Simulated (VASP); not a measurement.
# GaAs (F-43m) in VASP: relaxation of the atoms with LDA

Aim: the relaxation of the atoms of GaAs with LDA.

Program: VASP 6.6.1. These are calculated values, not measurements. Logs are shortened: lines on timing, memory, paths and dates and some standing lists are left out, and cuts for length are marked.

### Step 1. The cell of the first run

The structure is cubic, space group F-43m (No. 216). Conventional cell: a = 5.653 Å, b = 5.653 Å, c = 5.653 Å, α = 90.00°, β = 90.00°, γ = 90.00°. Ga (site symmetry -43m) has 4 As at 2.45 Å within 3.2 Å. Within 3.2 Å of As (site symmetry -43m) lie 4 Ga at 2.45 Å.

### Step 2. Relaxation of the atoms, LDA

Contents of INCAR:

```
ALGO = Normal
EDIFF = 1E-6
EDIFFG = -0.002
ENCUT = 520
GGA = CA
IBRION = 2
ISIF = 2
ISMEAR = 0
KPAR = 4
LASPH = True
LCHARG = False
LREAL = False
LWAVE = False
NELM = 100
NSW = 80
PREC = Accurate
SIGMA = 0.01
```

Contents of KPOINTS:

```
k-points
0
Gamma
  8 8 4
```

Contents of POSCAR:

```
GaAs
1.0
    3.9974867661      0.0000000000      0.0000000000
   -1.9987433830      3.4619250907      0.0000000000
    0.0000000000      0.0000000000      9.7918028304
Ga As
3 3
Direct
    0.0000000000      0.0000000000      0.0000000000
    0.3333333300      0.6666666700      0.3333333300
    0.6666666700      0.3333333300      0.6666666700
    0.0000000000      0.0000000000      0.2500000000
    0.3333333300      0.6666666700      0.5833333300
    0.6666666700      0.3333333300      0.9166666700
```

Potentials or basis: VASP PAW LDA potentials, release 64 (Ga_d, As).

Run with:

```bash
> cat potpaw_LDA.64/Ga_d/POTCAR potpaw_LDA.64/As/POTCAR > POTCAR
> mpirun -np 4 vasp_std > vasp.out
```

OUTCAR:

```text
EDIFF = 1E-6
   EDIFFG = -0.002
   ENCUT = 520
   GGA = CA
   IBRION = 2
   ISIF = 2
   ISMEAR = 0
   LASPH = True
   LREAL = False
   NELM = 100
   NSW = 80
   PREC = Accurate

 ion  position               nearest neighbor table
   1  0.000  0.000  0.000-   6 2.45   6 2.45   4 2.45   6 2.45
   2  0.333  0.667  0.333-   4 2.45   4 2.45   5 2.45   4 2.45
   3  0.667  0.333  0.667-   5 2.45   6 2.45   5 2.45   5 2.45
   4  0.000  0.000  0.250-   2 2.45   2 2.45   1 2.45   2 2.45
   5  0.333  0.667  0.583-   3 2.45   2 2.45   3 2.45   3 2.45
   6  0.667  0.333  0.917-   1 2.45   1 2.45   3 2.45   1 2.45

  LATTYP: Found a hexagonal cell.
 ALAT       =     3.9974867661
 C/A-ratio  =     2.4494897428

  Lattice vectors:

 A1 = (   3.9974867661,   0.0000000000,   0.0000000000)
 A2 = (  -1.9987433830,   3.4619250907,   0.0000000000)
 A3 = (   0.0000000000,   0.0000000000,   9.7918028304)

Analysis of symmetry for initial positions (statically):
=====================================================================
 Subroutine PRICEL returns following result:

  LATTYP: Found a face centered cubic cell.
 ALAT       =     5.6532999434

  Lattice vectors:

 A1 = (   1.9987433630,  -1.1539750187,   3.2639342442)
 A2 = (  -0.0000000200,   2.3079500720,   3.2639342442)
 A3 = (  -1.9987433431,  -1.1539750533,   3.2639343421)

   3 primitive cells build up your supercell.

 Routine SETGRP: Setting up the symmetry group for a
 hexagonal supercell.

 Subroutine GETGRP returns: Found  6 space group operations
 (whereof  6 operations were pure point group operations)
 out of a pool of 24 trial point group operations.

The static configuration has the point symmetry C_3v.

Analysis of symmetry for dynamics (positions and initial velocities):
=====================================================================
 Subroutine PRICEL returns following result:

  LATTYP: Found a face centered cubic cell.
 ALAT       =     5.6532999434

  Lattice vectors:

 A1 = (   1.9987433630,  -1.1539750187,   3.2639342442)
 A2 = (  -0.0000000200,   2.3079500720,   3.2639342442)
 A3 = (  -1.9987433431,  -1.1539750533,   3.2639343421)

[... 168 lines left out ...]
  in kB      -15.2459292    -15.2459292    -15.6009964     -0.0000000      0.0000000      0.0000000
  external PRESSURE =     -15.3642849 kB  Pullay stress =       0.0000000 kB

 VOLUME and BASIS-vectors are now :
 -----------------------------------------------------------------------------
  energy-cutoff  :      520.00
  volume of cell :      135.51
      direct lattice vectors                 reciprocal lattice vectors
     3.997486766  0.000000000  0.000000000     0.250157176  0.144428313  0.000000000
    -1.998743383  3.461925091  0.000000000     0.000000000  0.288856626  0.000000000
     0.000000000  0.000000000  9.791802830     0.000000000  0.000000000  0.102126239

 POSITION                                       TOTAL-FORCE (eV/Angst)
 -----------------------------------------------------------------------------------
      0.00000      0.00000      0.00000        -0.000000     -0.000000     -0.002267
     -0.00000      2.30795      3.26393        -0.000000     -0.000000     -0.002267
      1.99874      1.15398      6.52787        -0.000000     -0.000000     -0.002267
      0.00000      0.00000      2.44795         0.000000      0.000000      0.002267
     -0.00000      2.30795      5.71188         0.000000      0.000000      0.002267
      1.99874      1.15398      8.97582         0.000000      0.000000      0.002267
 -----------------------------------------------------------------------------------
    total drift:                                0.000000     -0.000000      0.000045

  FREE ENERGIE OF THE ION-ELECTRON SYSTEM (eV)
  ---------------------------------------------------
  free  energy   TOTEN  =       -28.9039836469 eV

  energy  without entropy=      -28.9039836469  energy(sigma->0) =      -28.90398365

--------------------------------------- Ionic step        2  -------------------------------------------

 number of electron      53.9999975 magnetization

 Free energy of the ion-electron system (eV)
  ---------------------------------------------------
  ext. energy  EPLUGINS =         0.00000000
  ---------------------------------------------------
  free energy    TOTEN  =       -28.90398420 eV

  energy without entropy =      -28.90398420  energy(sigma->0) =      -28.90398420

 E-fermi :   3.9078     XC(G=0):  -9.9132

 val. band max:        3.8031036350   @ k =   0.0000   0.0000   0.0000
 cond. band min:       4.1364567819   @ k =   0.0000   0.0000   0.0000
 fundamental gap:      0.3333531469
 Fermi energy:         3.9077964997

 k-point     1 :       0.0000    0.0000    0.0000
  band No.  band energies     occupation
      1     -11.1854      2.00000
      2     -11.1854      2.00000
      3     -11.1258      2.00000
      4     -11.1255      2.00000
      5     -11.1255      2.00000
      6     -11.1099      2.00000
[... 829 lines left out ...]
     31       8.1566      0.00000
     32       8.4187      0.00000

 [... further k-points ...]
[... 5 lines left out ...]
  --------------------------------------------------------------------------------------
  -------------------------------------------------------------------------------------
  Total       -1.3449046     -1.3449046     -1.3808933     -0.0000000      0.0000000     -0.0000000
  in kB      -15.9013757    -15.9013757    -16.3268852     -0.0000000      0.0000000     -0.0000000
  external PRESSURE =     -16.0432122 kB  Pullay stress =       0.0000000 kB

 VOLUME and BASIS-vectors are now :
 -----------------------------------------------------------------------------
  energy-cutoff  :      520.00
  volume of cell :      135.51
      direct lattice vectors                 reciprocal lattice vectors
     3.997486766  0.000000000  0.000000000     0.250157176  0.144428313  0.000000000
    -1.998743383  3.461925091  0.000000000     0.000000000  0.288856626  0.000000000
     0.000000000  0.000000000  9.791802830     0.000000000  0.000000000  0.102126239

 POSITION                                       TOTAL-FORCE (eV/Angst)
 -----------------------------------------------------------------------------------
      1.99874      3.46193      9.79169        -0.000000      0.000000      0.000458
     -0.00000      2.30795      3.26382        -0.000000      0.000000      0.000458
      1.99874      1.15398      6.52776        -0.000000      0.000000      0.000458
      0.00000      0.00000      2.44806         0.000000     -0.000000     -0.000458
     -0.00000      2.30795      5.71199         0.000000     -0.000000     -0.000458
      1.99874      1.15398      8.97593         0.000000     -0.000000     -0.000458
 -----------------------------------------------------------------------------------
    total drift:                                0.000000     -0.000000      0.004470

  FREE ENERGIE OF THE ION-ELECTRON SYSTEM (eV)
  ---------------------------------------------------
  free  energy   TOTEN  =       -28.9039842006 eV

  energy  without entropy=      -28.9039842006  energy(sigma->0) =      -28.90398420

 reached required accuracy - stopping structural energy minimisation
```

CONTCAR:

```text
GaAs
   1.00000000000000
     3.9974867661000002    0.0000000000000000    0.0000000000000000
    -1.9987433830000001    3.4619250906999999    0.0000000000000000
     0.0000000000000000    0.0000000000000000    9.7918028304000000
  Ga              As
     3     3
Direct
     1.0000000000000000    1.0000000000000000    0.9999888331743453
     0.3333333300000021    0.6666666699999979    0.3333221631743473
     0.6666666699999979    0.3333333300000021    0.6666555031743432
     0.0000000000000000    0.0000000000000000    0.2500111668256548
     0.3333333300000021    0.6666666699999979    0.5833444968256568
     0.6666666699999979    0.3333333300000021    0.9166778368256526

  0.00000000E+00  0.00000000E+00  0.00000000E+00
  0.00000000E+00  0.00000000E+00  0.00000000E+00
  0.00000000E+00  0.00000000E+00  0.00000000E+00
  0.00000000E+00  0.00000000E+00  0.00000000E+00
  0.00000000E+00  0.00000000E+00  0.00000000E+00
  0.00000000E+00  0.00000000E+00  0.00000000E+00
```

Wall time 62 s (4 MPI ranks of Oxide Virtual Turin-like, shared host); peak memory 0.26 GiB.

What came out:

* Free energy: -28.9040 eV
* Energy gained by relaxing: 0.0 meV/atom
* Ionic steps: 2
* Pressure after relaxing: -1.6 GPa
* Band gap on the k mesh: 0.33 eV

Final structure:
```
Ga As
1.0
     3.99749    0.00000    0.00000
    -1.99874    3.46193    0.00000
     0.00000    0.00000    9.79180
Ga As
3 3
Direct
  0.00000 0.00000 0.99999
  0.33333 0.66667 0.33332
  0.66667 0.33333 0.66666
  0.00000 0.00000 0.25001
  0.33333 0.66667 0.58334
  0.66667 0.33333 0.91668
```

Caveat: semilocal functionals underestimate gaps, and a narrow one can read as zero.
